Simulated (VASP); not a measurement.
# Si2Mo (P6_222) in VASP: single point with r2SCAN

Aim: the single point of Si2Mo with r2SCAN.

All numbers are computed with VASP 6.6.1; they aren't measurements. Logs are shortened: lines on timing, memory, paths and dates and some standing lists are left out, and cuts for length are marked.

### 1 The cell of the first run

The structure is hexagonal, space group P6_222 (No. 180). The conventional cell has a = 4.585 Å, b = 4.585 Å, c = 6.580 Å, α = 90.00°, β = 90.00°, γ = 120.00°. Within 3.4 Å of Si (site symmetry 2) lie 9 Si at 2.55 to 3.20 Å and 5 Mo at 2.57 to 2.67 Å. Mo (site symmetry 222) has 10 Si at 2.57 to 2.67 Å and 4 Mo at 3.17 Å within 3.4 Å.

### 2 Single point, r2SCAN

POSCAR

```
Si2Mo
1.0
    4.5854715599      0.0000000000      0.0000000000
   -2.2927357800      3.9711348592      0.0000000000
    0.0000000000      0.0000000000      6.5797601000
Si Mo
6 3
Direct
    0.1638729800      0.8361270200      0.8333333300
    0.3277459600      0.1638729800      0.1666666700
    0.8361270200      0.6722540400      0.5000000000
    0.8361270200      0.1638729800      0.8333333300
    0.6722540400      0.8361270200      0.1666666700
    0.1638729800      0.3277459600      0.5000000000
    0.5000000000      0.0000000000      0.5000000000
    0.0000000000      0.5000000000      0.1666666700
    0.5000000000      0.5000000000      0.8333333300
```

INCAR.step1

```
SYSTEM = Si2Mo
  PREC = Accurate
  ENCUT = 520
  ISMEAR = 0
  SIGMA = 0.05
  LREAL = .False.
  LASPH = .True.
  NELM = 80
  NBANDS = 43
  GGA = PE
  ALGO = Normal
  EDIFF = 1E-4
  LWAVE = .True.
  LCHARG = .False.
```

INCAR.step2

```
SYSTEM = Si2Mo
  PREC = Accurate
  ENCUT = 520
  EDIFF = 1E-7
  ISMEAR = 0
  SIGMA = 0.05
  LREAL = .False.
  LASPH = .True.
  NELM = 80
  ALGO = Normal
  ISIF = 2
  LWAVE = .False.
  LCHARG = .True.
  METAGGA = R2SCAN
  LMIXTAU = .True.
  LELF = .True.
  LVHAR = .True.
  NBANDS = 43
  ISTART = 1
```

KPOINTS

```
regular mesh
0
Gamma
  9 9 6
  0 0 0
```

Potentials or basis: VASP PAW PBE potentials, release 64 (Si, Mo_sv).

On the command line:

```console
$ cat potpaw_PBE.64/Si/POTCAR potpaw_PBE.64/Mo_sv/POTCAR > POTCAR
$ cp INCAR.step1 INCAR
$ mpirun -np 1 vasp_std > vasp.out
$ cp INCAR.step2 INCAR
$ mpirun -np 1 vasp_std > vasp.out
```

OUTCAR:

```text
SYSTEM = Si2Mo
   PREC = Accurate
   ENCUT = 520
   EDIFF = 1E-7
   ISMEAR = 0
   LREAL = .False.
   LASPH = .True.
   NELM = 80
   ISIF = 2
   METAGGA = R2SCAN
   ISTART = 1

 ion  position               nearest neighbor table
   1  0.164  0.836  0.833-   3 2.55   2 2.55   7 2.57   8 2.57   4 2.60   9 2.64   9 2.64   9 2.67
                             4 2.67   4 2.67   6 3.15   5 3.15
   2  0.328  0.164  0.167-   6 2.55   1 2.55   7 2.57   9 2.57   5 2.60   8 2.64   8 2.64   8 2.67
                             5 2.67   5 2.67   3 3.15   4 3.15
   3  0.836  0.672  0.500-   1 2.55   5 2.55   9 2.57   8 2.57   6 2.60   7 2.64   7 2.64   7 2.67
                             6 2.67   6 2.67   2 3.15   4 3.15
   4  0.836  0.164  0.833-   6 2.55   5 2.55   7 2.57   8 2.57   1 2.60   9 2.64   9 2.64   9 2.67
                             1 2.67   1 2.67   3 3.15   2 3.15
   5  0.672  0.836  0.167-   3 2.55   4 2.55   7 2.57   9 2.57   2 2.60   8 2.64   8 2.64   8 2.67
                             2 2.67   2 2.67   6 3.15   1 3.15
   6  0.164  0.328  0.500-   4 2.55   2 2.55   9 2.57   8 2.57   3 2.60   7 2.64   7 2.64   7 2.67
                             3 2.67   3 2.67   5 3.15   1 3.15
   7  0.500  0.000  0.500-   1 2.57   4 2.57   2 2.57   5 2.57   6 2.64   3 2.64   6 2.64   3 2.64
                             6 2.67   3 2.67   8 3.17   8 3.17   9 3.17   9 3.17
   8  0.000  0.500  0.167-   3 2.57   6 2.57   4 2.57   1 2.57   2 2.64   5 2.64   2 2.64   5 2.64
                             5 2.67   2 2.67   7 3.17   7 3.17   9 3.17   9 3.17
   9  0.500  0.500  0.833-   3 2.57   6 2.57   5 2.57   2 2.57   1 2.64   4 2.64   1 2.64   4 2.64
                             1 2.67   4 2.67   7 3.17   7 3.17   8 3.17   8 3.17

  LATTYP: Found a hexagonal cell.
 ALAT       =     4.5854715599
 C/A-ratio  =     1.4349146024

  Lattice vectors:

 A1 = (   4.5854715599,   0.0000000000,   0.0000000000)
 A2 = (  -2.2927357800,   3.9711348592,   0.0000000000)
 A3 = (   0.0000000000,   0.0000000000,   6.5797601000)

Analysis of symmetry for initial positions (statically):
=====================================================================
 Subroutine PRICEL returns:
 Original cell was already a primitive cell.

 Routine SETGRP: Setting up the symmetry group for a
 hexagonal supercell.

 Subroutine GETGRP returns: Found 12 space group operations
 (whereof  4 operations were pure point group operations)
 out of a pool of 24 trial point group operations.

The static configuration has the point symmetry D_2 .
 The point group associated with its full space group is D_6 .

Analysis of symmetry for dynamics (positions and initial velocities):
=====================================================================
 Subroutine PRICEL returns:
 Original cell was already a primitive cell.

 Routine SETGRP: Setting up the symmetry group for a
 hexagonal supercell.

 Subroutine GETGRP returns: Found 12 space group operations
 (whereof  4 operations were pure point group operations)
 out of a pool of 24 trial point group operations.

The dynamic configuration has the point symmetry D_2 .
 The point group associated with its full space group is D_6 .

 Subroutine INISYM returns: Found 12 space group operations
 (whereof  4 operations are pure point group operations),
 and found     1 'primitive' translations

----------------------------------------------------------------------------------------

                                     Primitive cell

  volume of cell :     119.8143

  direct lattice vectors                    reciprocal lattice vectors
     4.585471560  0.000000000  0.000000000     0.218080079  0.125908592  0.000000000
    -2.292735780  3.971134859  0.000000000     0.000000000  0.251817185  0.000000000
     0.000000000  0.000000000  6.579760100     0.000000000  0.000000000  0.151981225

  length of vectors
     4.585471560  4.585471560  6.579760100     0.251817185  0.251817185  0.151981225

  position of ions in fractional coordinates (direct lattice)
     0.163872980  0.836127020  0.833333330
     0.327745960  0.163872980  0.166666670
     0.836127020  0.672254040  0.500000000
     0.836127020  0.163872980  0.833333330
     0.672254040  0.836127020  0.166666670
     0.163872980  0.327745960  0.500000000
     0.500000000  0.000000000  0.500000000
     1.000000000  0.500000000  0.166666670
     0.500000000  0.500000000  0.833333330

  ion indices of the primitive-cell ions
   primitive index   ion index
                 1           1
                 2           2
                 3           3
                 4           4
                 5           5
                 6           6
                 7           7
                 8           8
                 9           9

----------------------------------------------------------------------------------------

 KPOINTS: regular mesh

Automatic generation of k-mesh.
 Grid dimensions read from file:
 generate k-points for:    9    9    6

 Generating k-lattice:

  Cartesian coordinates                     Fractional coordinates (reciprocal lattice)
     0.024231120  0.013989844  0.000000000     0.111111111 -0.000000000  0.000000000
     0.000000000  0.027979687  0.000000000     0.000000000  0.111111111  0.000000000
     0.000000000  0.000000000  0.025330204     0.000000000  0.000000000  0.166666667

  Length of vectors
     0.027979687  0.027979687  0.025330204

  Shift w.r.t. Gamma in fractional coordinates (k-lattice)
     0.000000000  0.000000000  0.000000000

 Subroutine IBZKPT returns following result:
 ===========================================

 Found     48 irreducible k-points:

 Following reciprocal coordinates:
            Coordinates               Weight
  0.000000  0.000000  0.000000      1.000000
  0.111111  0.000000  0.000000      6.000000
  0.222222 -0.000000  0.000000      6.000000
  0.333333  0.000000  0.000000      6.000000
  0.444444 -0.000000  0.000000      6.000000
  0.111111  0.111111  0.000000      6.000000
[... 16 lines left out ...]
  0.333333  0.222222  0.166667     24.000000
  0.333333  0.333333  0.166667      4.000000
 [... further k-points ...]
   k-points           NKPTS =     48   k-points in BZ     NKDIM =     48   number of bands    NBANDS=     43
   number of dos      NEDOS =    301   number of ions     NIONS =      9
   total plane-waves  NPLWV =  64800
   dimension x,y,z NGX =    36 NGY =   36 NGZ =   50
   dimension x,y,z NGXF=    72 NGYF=   72 NGZF=  100
   ions per type =               6   3
   NGX,Y,Z   is equivalent  to a cutoff of  13.05, 13.05, 12.63 a.u.
   NGXF,Y,Z  is equivalent  to a cutoff of  26.10, 26.10, 25.27 a.u.
 SYSTEM =  Si2Mo
   PREC   = accura    normal or accurate (medium, high low for compatibility)
   ISTART =      1    job   : 0-new  1-cont  2-samecut
   ICHARG =      0    charge: 1-file 2-atom 10-const
   ISPIN  =      1    spin polarized calculation?
   LNONCOLLINEAR =      F non collinear calculations
   LSORBIT =      F    spin-orbit coupling
   LASPH  =      T    aspherical Exc in radial PAW
   ENCUT  =  520.0 eV  38.22 Ry    6.18 a.u.   8.53  8.53 12.23*2*pi/ulx,y,z
   NELM   =     80;   NELMIN=  2; NELMDL=  0     # of ELM steps
   EDIFF  = 0.1E-06   stopping-criterion for ELM
   LREAL  =      F    real-space projection
   EDIFFG = 0.1E-05   stopping-criterion for IOM
   NSW    =      0    number of steps for IOM
   IBRION =     -1    ionic relax: 0-MD 1-quasi-New 2-CG
   NFREE  =      0    steps in history (QN), initial steepest desc. (CG)
   ISIF   =      2    stress and relaxation
   ISYM   =      2    0-nonsym 1-usesym 2-fastsym
   POTIM  = 0.5000    time-step for ionic-motion
   TEBEG  =    0.0;   TEEND  =   0.0 temperature during run
   PSTRESS=    0.0 pullay stress
   NELECT =      66.0000    total number of electrons
   NUPDOWN=      -1.0000    fix difference up-down
   EMIN   =  10.00;   EMAX   =-10.00  energy-range for DOS
   EFERMI =   0.00;   METHOD = LEGACY
   ISMEAR =     0;   SIGMA  =   0.05  broadening in eV -4-tet -1-fermi 0-gaus
   EFERMI_NEDOS =   21; number of points for ismear=-14 and -15
   IALGO  =     38    algorithm
   IMIX   =      4    mixing-type and parameters
     AMIX     =   0.40;   BMIX     =  1.00
     AMIX_MAG =   1.60;   BMIX_MAG =  1.00
  volume/ion in A,a.u.               =      13.31        89.84
  Fermi-wavevector in a.u.,A,eV,Ry     =   1.342002  2.536017 24.503685  1.800970
  Thomas-Fermi vector in A             =   2.470191
   LORBIT       =      0    0 simple, 1 ext, 2 COOP (PROOUT), +10 PAW based schemes
   METAGGA = R2SCAN    functional components
   LHFCALC =     F    Hartree Fock is set to
   AEXX    =    0.0000 exact exchange contribution
   IVDW    =     0    specifies the selected vdW correction
   LEPSILON=     F    determine dielectric tensor
   LRPA    =     F    only Hartree local field effects (RPA)
 non-spin polarized calculation
 Gauss-broadening in eV      SIGMA  =   0.05
  energy-cutoff  :      520.00
  volume of cell :      119.81
 maximum number of plane-waves:      3300
 NGX is ok and might be reduce to    36

 number of electron      65.9999996 magnetization

 Free energy of the ion-electron system (eV)
  ---------------------------------------------------
  ext. energy  EPLUGINS =         0.00000000
  ---------------------------------------------------
  free energy    TOTEN  =      -134.77363480 eV

  energy without entropy =     -134.77363456  energy(sigma->0) =     -134.77363468

 E-fermi :  12.9819     XC(G=0): -13.4222

 val. band max:       12.8407304001   @ k =   0.4444  -0.0000   0.5000
 cond. band min:      13.1231336477   @ k =   0.4444  -0.0000   0.0000
 fundamental gap:      0.2824032476
 Fermi energy:        12.9819316774

 k-point     1 :       0.0000    0.0000    0.0000
  band No.  band energies     occupation
      1     -50.1431      2.00000
      2     -50.1088      2.00000
      3     -50.1088      2.00000
      4     -23.6798      2.00000
      5     -23.6776      2.00000
      6     -23.6776      2.00000
[... 35 lines left out ...]
     42      16.1336      0.00000
     43      16.5990      0.00000
[... 1017 lines left out ...]
      3     -50.1094      2.00000
      4     -23.7397      2.00000
      5     -23.7100      2.00000
      6     -23.6937      2.00000
[... 35 lines left out ...]
     42      16.5242      0.00000
     43      16.5869      0.00000

 [... further k-points ...]

------------------------ aborting loop because EDIFF is reached ----------------------------------------

  FORCE on cell =-STRESS in cart. coord.  units (eV):
  Direction    XX          YY          ZZ          XY          YZ          ZX
  --------------------------------------------------------------------------------------
  -------------------------------------------------------------------------------------
  Total        0.1379360      0.1379360      0.0679944     -0.0000000     -0.0000000      0.0000000
  in kB        1.8445034      1.8445034      0.9092328     -0.0000000     -0.0000000      0.0000000
  external PRESSURE =       1.5327465 kB  Pullay stress =       0.0000000 kB

 VOLUME and BASIS-vectors are now :
 -----------------------------------------------------------------------------
  energy-cutoff  :      520.00
  volume of cell :      119.81
      direct lattice vectors                 reciprocal lattice vectors
     4.585471560  0.000000000  0.000000000     0.218080079  0.125908592  0.000000000
    -2.292735780  3.971134859  0.000000000     0.000000000  0.251817185  0.000000000
     0.000000000  0.000000000  6.579760100     0.000000000  0.000000000  0.151981225

 POSITION                                       TOTAL-FORCE (eV/Angst)
 -----------------------------------------------------------------------------------
     -1.16558      3.32037      5.48313        -0.007570      0.004370      0.000000
      1.12715      0.65076      1.09663        -0.007570     -0.004370      0.000000
      2.29274      2.66961      3.28988        -0.000000      0.008741     -0.000000
      3.45832      0.65076      5.48313         0.007570     -0.004370      0.000000
      1.16558      3.32037      1.09663         0.007570      0.004370     -0.000000
     -0.00000      1.30152      3.28988         0.000000     -0.008741     -0.000000
      2.29274      0.00000      3.28988         0.000000      0.000000     -0.000000
     -1.14637      1.98557      1.09663         0.000000     -0.000000     -0.000000
      1.14637      1.98557      5.48313         0.000000      0.000000     -0.000000
 -----------------------------------------------------------------------------------
    total drift:                               -0.000000     -0.000000      0.000059

  FREE ENERGIE OF THE ION-ELECTRON SYSTEM (eV)
  ---------------------------------------------------
  free  energy   TOTEN  =      -134.7736348041 eV

  energy  without entropy=     -134.7736345645  energy(sigma->0) =     -134.77363468
```

Wall time 11 min (1 thread of Intel Xeon Platinum 8488C (Sapphire Rapids), shared host); peak memory 0.37 GiB.

Results:

- Free energy: -134.7736 eV
- Pressure: 0.2 GPa
- Largest force: 0.009 eV/Å
- Band gap on the k mesh: 0.28 eV (least direct gap 0.74 eV)

Forces in eV/Å, atoms in the order of the input:
```
Si  -0.008  0.004  0.000
Si  -0.008 -0.004  0.000
Si   0.000  0.009  0.000
Si   0.008 -0.004  0.000
Si   0.008  0.004  0.000
Si   0.000 -0.009  0.000
Mo   0.000  0.000  0.000
Mo   0.000  0.000  0.000
Mo   0.000  0.000  0.000
```

Stress tensor (GPa, compression positive):
```
0.18 0.00 0.00
0.00 0.18 0.00
0.00 0.00 0.09
```

Levels at points of the mesh, in eV from the valence-band top:
```
           k point  band 30  band 31  band 32  band 33  band 34  band 35  band 36  band 37
(0.00, 0.00, 0.00)    -3.11    -2.85    -2.18    -0.79     2.29     2.62     2.62     2.79
(0.00, 0.00, 0.50)    -2.41    -2.21    -0.69    -0.69     2.10     2.58     2.64     2.64
```

Caveat: the PAW data sets were made with another functional, which shifts forces and pressure a little.
